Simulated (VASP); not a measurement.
Here is a VASP 6.6.1 calculation.

The input INCAR:

```
SYSTEM = CrSeO
ALGO = Normal
DIPOL = 0.5 0.5 0.308
EDIFF = 1E-6
ENCUT = 520
GGA = PE
GGA_COMPAT = .FALSE.
IDIPOL = 3
ISIF = 2
ISMEAR = -1
LASPH = .TRUE.
LCHARG = .FALSE.
LDIPOL = .TRUE.
LREAL = .FALSE.
LWAVE = .FALSE.
NBANDS = 19
NELM = 120
NELMDL = -8
PREC = Accurate
SIGMA = 0.2
```

Contents of KPOINTS:

```
k-points
0
G
  6 6 1
  0 0 0
```

Contents of POSCAR:

```
CrSeO
1.0
    3.0216951281      0.0000000000      0.0000000000
   -1.5108475640      2.6168647435      0.0000000000
    0.0000000000      0.0000000000     29.2326615688
Cr O Se
1 1 1
Direct
    0.0000000000      0.0000000000      0.3193333038
    0.3333333333      0.6666666667      0.3447612051
    0.6666666667      0.3333333333      0.2595299081
```

Potentials or basis: VASP PAW PBE potentials, release 64 (Cr_pv, O, Se).

Run with:

```sh
$ cat potpaw_PBE.64/Cr_pv/POTCAR potpaw_PBE.64/O/POTCAR potpaw_PBE.64/Se/POTCAR > POTCAR
$ mpirun -np 1 vasp_std > vasp.out
```

(1) Estimate the largest force.

(2) What does it give for the band gap on the k mesh?

Answers

(1) 0.524 eV/Å.

(2) zero (bands 12 and 13 overlap by 0.63 eV).

Caveat: the k points lie up to 0.40 Å⁻¹ apart, too coarse for converged energies and pressures of a metal; the run has no spin polarisation; semilocal functionals often make such compounds metallic where correlation or magnetic order opens a gap, which also shifts bond lengths.

Timing: the PBE single point behind this (3 atoms in its input) needed 69 s (wall time) on one MPI rank of Intel Xeon 8481C. The host was shared with other jobs.
